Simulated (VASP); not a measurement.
# Ta8O19 (a cell with a defect) in VASP: single point with PBEsol

Aim: the single point of Ta8O19 (a cell with a defect) with PBEsol.

Program: VASP 6.6.1. These are calculated values, not measurements. Logs are shortened: lines on timing, memory, paths and dates and some standing lists are left out, and cuts for length are marked.

### 1 The cell of the first run

The cell holds a defect, 27 atoms: a = 12.505 Å, b = 6.727 Å, c = 13.272 Å, α = 68.64°, β = 30.07°, γ = 81.29°.

### 2 Single point, PBEsol

Input file INCAR:

```
SYSTEM = Ta8O19
ALGO = Normal
EDIFF = 1E-6
ENCUT = 520
GGA = PS
GGA_COMPAT = .FALSE.
ISIF = 2
ISMEAR = -1
LASPH = .TRUE.
LCHARG = .FALSE.
LREAL = .FALSE.
LWAVE = .FALSE.
NBANDS = 120
NELM = 120
PREC = Accurate
SIGMA = 0.01
```

Input file KPOINTS:

```
k-points
0
G
  1 1 1
  0 0 0
```

Input file POSCAR:

```
Ta8O19
1.0
    0.0000000000     11.9846651800      3.5696847700
    5.7020527300      0.0000000000      3.5696847700
    5.7020527300     11.9846651800      0.0000000000
Ta O
8 19
Direct
    0.0811379837      0.3266991486      0.7643433750
    0.6706476203      0.9134796526      0.1762456260
    0.3710636910      0.1595223753      0.7737152239
    0.8606389471      0.6409916856      0.2882238532
    0.2726477093      0.1970528688      0.3853680868
    0.7889303969      0.7168372958      0.8679717945
    0.2128030950      0.2917694698      0.1369798098
    0.7118699115      0.7961887398      0.6366473609
    0.2477420517      0.3099293194      0.7456926268
    0.7713132475      0.2236437946      0.0847723290
    0.1398158607      0.8765741663      0.9866650044
    0.6659264657      0.3509207446      0.4561915741
    0.4966666285      0.4918856464      0.1363400418
    0.9545697049      0.0361174924      0.6853840781
    0.0179759306      0.9857835695      0.3300095940
    0.5200005498      0.4858739830      0.8585071308
    0.4097718294     -0.0203957109      0.3207456167
    1.0053503225      0.5774449001      0.7203436948
    0.0418767378      0.4780089439      0.2373807926
    0.5332949127      0.9740914104      0.7407889078
    0.2509565572      0.2672384990      0.5323909005
    0.7210740246      0.7405323457      0.0611293043
    0.2871624107      0.2791537013      0.9313889448
    0.7299558441      0.7161317890      0.4907437566
    0.7157541997      0.7685242006      0.2815551802
    0.2152951448      0.2170889729      0.2860985870
    0.7706444491      0.7889764582      0.7288053670
```

Potentials or basis: VASP PAW PBE potentials, release 64 (Ta_pv, O).

Started as:

```console
$ cat potpaw_PBE.64/Ta_pv/POTCAR potpaw_PBE.64/O/POTCAR > POTCAR
$ mpirun -np 1 vasp_gam > vasp.out
```

OUTCAR:

```text
SYSTEM = Ta8O19
   EDIFF = 1E-6
   ENCUT = 520
   GGA = PS
   ISIF = 2
   ISMEAR = -1
   LASPH = .TRUE.
   LREAL = .FALSE.
   NELM = 120
   PREC = Accurate

 ion  position               nearest neighbor table
   1  0.081  0.327  0.764-  21 1.86   9 1.86  10 1.93  18 1.96   2 2.94
   2  0.671  0.913  0.176-  25 1.85  22 1.87  10 1.93  17 1.97   1 2.94
   3  0.371  0.160  0.774-  23 1.82  11 1.89  12 1.90   9 1.95  20 1.99   4 3.47
   4  0.861  0.641  0.288-  24 1.81  12 1.89  11 1.89  25 1.94  19 1.98   3 3.47
   5  0.273  0.197  0.385-  17 1.85  13 1.89  14 1.90  26 1.94  21 1.95   6 3.44
   6  0.789  0.717  0.868-  18 1.85  13 1.88  14 1.91  27 1.93  22 1.95   5 3.44
   7  0.213  0.292  0.137-  19 1.84  26 1.88  16 1.88  15 1.90  23 2.02   8 3.56   8 3.58
   8  0.712  0.796  0.637-  20 1.84  27 1.88  15 1.89  16 1.90  24 2.01   7 3.56   7 3.58
   9  0.248  0.310  0.746-   1 1.86   3 1.95
  10  0.771  0.224  0.085-   2 1.93   1 1.93
  11  0.140  0.877  0.987-   3 1.89   4 1.89
  12  0.666  0.351  0.456-   4 1.89   3 1.90
  13  0.497  0.492  0.136-   6 1.88   5 1.89
  14  0.955  0.036  0.685-   5 1.90   6 1.91
[... 11 lines left out ...]
  26  0.215  0.217  0.286-   7 1.88   5 1.94
  27  0.771  0.789  0.729-   8 1.88   6 1.93

  LATTYP: Found a face centered orthorhombic cell.
 ALAT       =     7.1393695400
 B/A-ratio  =     1.5973546958
 C/A-ratio  =     3.3573455227

  Lattice vectors:

 A1 = (   5.7020527300,  11.9846651800,   0.0000000000)
 A2 = (   0.0000000000,  11.9846651800,   3.5696847700)
 A3 = (   5.7020527300,   0.0000000000,   3.5696847700)

Analysis of symmetry for initial positions (statically):
=====================================================================
 Subroutine PRICEL returns:
 Original cell was already a primitive cell.

 Routine SETGRP: Setting up the symmetry group for a
 face centered orthorhombic supercell.

 Subroutine GETGRP returns: Found  1 space group operations
 (whereof  1 operations were pure point group operations)
 out of a pool of  8 trial point group operations.

The static configuration has the point symmetry C_1 .

Analysis of symmetry for dynamics (positions and initial velocities):
=====================================================================
 Subroutine PRICEL returns:
 Original cell was already a primitive cell.

 Routine SETGRP: Setting up the symmetry group for a
 face centered orthorhombic supercell.

 Subroutine GETGRP returns: Found  1 space group operations
 (whereof  1 operations were pure point group operations)
 out of a pool of  8 trial point group operations.

The dynamic configuration has the point symmetry C_1 .

 Subroutine INISYM returns: Found  1 space group operations
 (whereof  1 operations are pure point group operations),
 and found     1 'primitive' translations

----------------------------------------------------------------------------------------

                                     Primitive cell

  volume of cell :     487.8845

  direct lattice vectors                    reciprocal lattice vectors
     0.000000000 11.984665180  3.569684770    -0.087687719  0.041719981  0.140068390
     5.702052730  0.000000000  3.569684770     0.087687719 -0.041719981  0.140068390
     5.702052730 11.984665180  0.000000000     0.087687719  0.041719981 -0.140068390

  length of vectors
    12.504992956  6.727262050 13.271985715     0.170437223  0.170437223  0.170437223

  position of ions in fractional coordinates (direct lattice)
     0.081137984  0.326699149  0.764343375
     0.670647620  0.913479653  0.176245626
     0.371063691  0.159522375  0.773715224
     0.860638947  0.640991686  0.288223853
     0.272647709  0.197052869  0.385368087
     0.788930397  0.716837296  0.867971795
[... 19 lines left out ...]
     0.215295145  0.217088973  0.286098587
     0.770644449  0.788976458  0.728805367

  ion indices of the primitive-cell ions
   primitive index   ion index
                 1           1
                 2           2
                 3           3
                 4           4
                 5           5
                 6           6
[... 19 lines left out ...]
                26          26
                27          27

----------------------------------------------------------------------------------------

 KPOINTS: k-points

Automatic generation of k-mesh.
 Grid dimensions read from file:
 generate k-points for:    1    1    1

 Generating k-lattice:

  Cartesian coordinates                     Fractional coordinates (reciprocal lattice)
    -0.087687719  0.041719981  0.140068390     1.000000000 -0.000000000 -0.000000000
     0.087687719 -0.041719981  0.140068390     0.000000000  1.000000000  0.000000000
     0.087687719  0.041719981 -0.140068390     0.000000000  0.000000000  1.000000000

  Length of vectors
     0.170437223  0.170437223  0.170437223

  Shift w.r.t. Gamma in fractional coordinates (k-lattice)
     0.000000000  0.000000000  0.000000000

 Subroutine IBZKPT returns following result:
 ===========================================

 Found      1 irreducible k-points:

 Following reciprocal coordinates:
            Coordinates               Weight
  0.000000  0.000000  0.000000      1.000000
   k-points           NKPTS =      1   k-points in BZ     NKDIM =      1   number of bands    NBANDS=    120
   number of dos      NEDOS =    301   number of ions     NIONS =     27
   total plane-waves  NPLWV = 480000
   dimension x,y,z NGX =    96 NGY =   50 NGZ =  100
   dimension x,y,z NGXF=   192 NGYF=  100 NGZF=  200
   ions per type =               8  19
   NGX,Y,Z   is equivalent  to a cutoff of  12.76, 12.36, 12.53 a.u.
   NGXF,Y,Z  is equivalent  to a cutoff of  25.53, 24.71, 25.05 a.u.
 SYSTEM =  Ta8O19
   PREC   = accura    normal or accurate (medium, high low for compatibility)
   ISTART =      0    job   : 0-new  1-cont  2-samecut
   ICHARG =      2    charge: 1-file 2-atom 10-const
   ISPIN  =      1    spin polarized calculation?
   LNONCOLLINEAR =      F non collinear calculations
   LSORBIT =      F    spin-orbit coupling
   LASPH  =      T    aspherical Exc in radial PAW
   ENCUT  =  520.0 eV  38.22 Ry    6.18 a.u.  23.25 12.51 24.68*2*pi/ulx,y,z
   NELM   =    120;   NELMIN=  2; NELMDL= -5     # of ELM steps
   EDIFF  = 0.1E-05   stopping-criterion for ELM
   LREAL  =      F    real-space projection
   EDIFFG = 0.1E-04   stopping-criterion for IOM
   NSW    =      0    number of steps for IOM
   IBRION =     -1    ionic relax: 0-MD 1-quasi-New 2-CG
   NFREE  =      0    steps in history (QN), initial steepest desc. (CG)
   ISIF   =      2    stress and relaxation
   ISYM   =      2    0-nonsym 1-usesym 2-fastsym
   POTIM  = 0.5000    time-step for ionic-motion
   TEBEG  =    0.0;   TEEND  =   0.0 temperature during run
   PSTRESS=    0.0 pullay stress
   NELECT =     202.0000    total number of electrons
   NUPDOWN=      -1.0000    fix difference up-down
   EMIN   =  10.00;   EMAX   =-10.00  energy-range for DOS
   EFERMI =   0.00;   METHOD = LEGACY
   ISMEAR =    -1;   SIGMA  =   0.01  broadening in eV -4-tet -1-fermi 0-gaus
   EFERMI_NEDOS =   21; number of points for ismear=-14 and -15
   IALGO  =     38    algorithm
   IMIX   =      4    mixing-type and parameters
     AMIX     =   0.40;   BMIX     =  1.00
     AMIX_MAG =   1.60;   BMIX_MAG =  1.00
  volume/ion in A,a.u.               =      18.07       121.94
  Fermi-wavevector in a.u.,A,eV,Ry     =   1.220168  2.305783 20.256488  1.488810
  Thomas-Fermi vector in A             =   2.355395
   LORBIT       =      0    0 simple, 1 ext, 2 COOP (PROOUT), +10 PAW based schemes
   GGA     = PS    functional components
   LHFCALC =     F    Hartree Fock is set to
   AEXX    =    0.0000 exact exchange contribution
   IVDW    =     0    specifies the selected vdW correction
   LEPSILON=     F    determine dielectric tensor
   LRPA    =     F    only Hartree local field effects (RPA)
 non-spin polarized calculation
  energy-cutoff  :      520.00
  volume of cell :      487.88
 maximum number of plane-waves:      6579
 NGX is ok and might be reduce to    96
   NGX = 47   NGY = 25   NGZ = 49

 number of electron     202.0000016 magnetization

 Free energy of the ion-electron system (eV)
  ---------------------------------------------------
  ext. energy  EPLUGINS =         0.00000000
  ---------------------------------------------------
  free energy    TOTEN  =      -271.97391308 eV

  energy without entropy =     -271.97391308  energy(sigma->0) =     -271.97391308

 E-fermi :   1.1534     XC(G=0):  -8.5134

 val. band max:        0.8848392644   @ k =   0.0000   0.0000   0.0000
 cond. band min:       2.3456079288   @ k =   0.0000   0.0000   0.0000
 fundamental gap:      1.4607686645
 Fermi energy:         1.1534312973

 k-point     1 :       0.0000    0.0000    0.0000
  band No.  band energies     occupation
      1     -35.1268      2.00000
      2     -35.1036      2.00000
      3     -35.0976      2.00000
      4     -34.9855      2.00000
      5     -34.9737      2.00000
      6     -34.9339      2.00000
[... 105 lines left out ...]
    112       4.0054      0.00000
    113       4.0649      0.00000
 [bands above 113 left out]

------------------------ aborting loop because EDIFF is reached ----------------------------------------

  FORCE on cell =-STRESS in cart. coord.  units (eV):
  Direction    XX          YY          ZZ          XY          YZ          ZX
  --------------------------------------------------------------------------------------
  -------------------------------------------------------------------------------------
  Total        5.6067461      8.7953245     14.6122950      2.2734585      0.7072849      0.4483433
  in kB       18.4121487     28.8832098     47.9857200      7.4658734      2.3226725      1.4723268
  external PRESSURE =      31.7603595 kB  Pullay stress =       0.0000000 kB

 VOLUME and BASIS-vectors are now :
 -----------------------------------------------------------------------------
  energy-cutoff  :      520.00
  volume of cell :      487.88
      direct lattice vectors                 reciprocal lattice vectors
     0.000000000 11.984665180  3.569684770    -0.087687719  0.041719981  0.140068390
     5.702052730  0.000000000  3.569684770     0.087687719 -0.041719981  0.140068390
     5.702052730 11.984665180  0.000000000     0.087687719  0.041719981 -0.140068390

 POSITION                                       TOTAL-FORCE (eV/Angst)
 -----------------------------------------------------------------------------------
      6.22118     10.13281      1.45585         0.047778     -0.032661     -0.043458
      6.21367     10.14973      5.65483         0.022939     -0.049880      0.080458
      5.32137     13.71979      1.89403        -0.144906     -0.011098     -0.050820
      5.29844     13.76874      5.36035        -0.138936     -0.054494     -0.000740
      3.32099      7.88610      1.67668         0.059218     -0.025026      0.059062
      9.03666     19.85742      5.37512         0.053370     -0.029432      0.008283
[... 19 lines left out ...]
      2.86920      6.00904      1.54347         0.019175      0.023847     -0.011084
      8.65447     17.97040      5.56735         0.006080      0.031322      0.034210
 -----------------------------------------------------------------------------------
    total drift:                                0.000677     -0.001733      0.001378

  FREE ENERGIE OF THE ION-ELECTRON SYSTEM (eV)
  ---------------------------------------------------
  free  energy   TOTEN  =      -271.9739130776 eV

  energy  without entropy=     -271.9739130776  energy(sigma->0) =     -271.97391308
```

Wall time 3.6 min (1 thread of Intel Xeon (Emerald Rapids), shared host); peak memory 0.87 GiB.

Results:

```yaml
Free_energy: -271.9739 eV
Pressure: 3.2 GPa
Largest_force: 0.408 eV/Å
```

Forces in eV/Å, atoms in the order of the input:
```
Ta   0.048 -0.033 -0.043
Ta   0.023 -0.050  0.080
Ta  -0.145 -0.011 -0.051
Ta  -0.139 -0.054 -0.001
Ta   0.059 -0.025  0.059
Ta   0.053 -0.029  0.008
Ta  -0.097 -0.009 -0.002
Ta  -0.115 -0.008 -0.015
O   -0.040  0.146 -0.154
O    0.398  0.082  0.038
O   -0.062 -0.040 -0.023
O   -0.096 -0.030 -0.037
O    0.028 -0.048  0.023
O    0.094 -0.065  0.019
O   -0.093 -0.001  0.007
O   -0.081  0.043  0.006
O   -0.097  0.002  0.010
O   -0.115 -0.012  0.088
O    0.114 -0.045  0.005
O    0.110 -0.005 -0.020
O   -0.047 -0.034  0.033
O   -0.074 -0.024  0.025
O    0.125  0.098  0.009
O    0.145  0.047 -0.024
O   -0.021  0.051 -0.064
O    0.019  0.024 -0.011
O    0.006  0.031  0.034
```

Stress tensor (GPa, compression positive):
```
1.84 0.75 0.15
0.75 2.89 0.23
0.15 0.23 4.80
```

Caveat: the k points lie up to 1.07 Å⁻¹ apart, too coarse for converged energies, forces and pressures; the PAW data sets were made with another functional, which shifts forces and pressure a little; spin-orbit coupling is left out, which moves the levels of the heavy elements.
